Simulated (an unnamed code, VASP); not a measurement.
## Mg3TiB4 in VASP and in the unnamed code

```
CELL_PARAMETERS angstrom
-2.85168 2.85168 2.85168
2.85168 -2.85168 2.85168
2.85168 2.85168 -2.85168
ATOMIC_POSITIONS crystal
Mg 0.00000 0.50000 0.50000
Mg 0.50000 0.00000 0.50000
Mg 0.50000 0.50000 0.00000
Ti 0.00000 0.00000 0.00000
B 0.50000 0.00000 0.00000
B 0.00000 0.50000 0.00000
B 0.00000 0.00000 0.50000
B 0.50000 0.50000 0.50000
```

Alike in both runs: task single point; functional PBE; k mesh 4 × 4 × 4; occupations gaussian, width 0.1 eV; collinear spin.

```csv
,VASP,unnamed code
version,VASP 6.6.1,unnamed code
potentials or method,"VASP PAW PBE potentials, release 64 (Mg, Ti_sv, B)","scalar-relativistic, plane waves, PAW"
plane-wave cutoff (eV),520,420
valence electrons in the cell,30,54
```

VASP gave:

- gap on the k mesh at the Fermi level (eV): none
- pressure (GPa): 0.0
- net moment per atom (μB): 0.00

**Question.** Which values does the unnamed code return?

**Answer.** gap on the k mesh at the Fermi level (eV): none; pressure (GPa): 0.1; net moment per atom (μB): 0.00.

A gap of «none» marks a metal or a gap that the smearing closes. VASP's potentials hold 30 valence electrons a cell and the unnamed code's 54, so a difference there can come from the potentials and not from the codes. The unnamed code's warnings: seeded moment not kept.

The k mesh is coarse, so the values compare programs but aren't converged.

Time and hardware:

|  | VASP | unnamed code |
| --- | --- | --- |
| wall time | not given | 6.5 s |
| run on | 1 core | 1 thread |
| processor | Intel Xeon 8259CL | Arm Neoverse V2 |
| launch command | `mpirun -np 1 vasp_std > vasp.out` | `dft run input.yaml --threads 1 --pin off --max-ram 2048MiB --backend cpu --events-out ev --progress --plain --runs-dir out` |

Each run was timed once on a shared host, so it is rough. A run may also have computed things that aren't shown. The unnamed code was a development build.
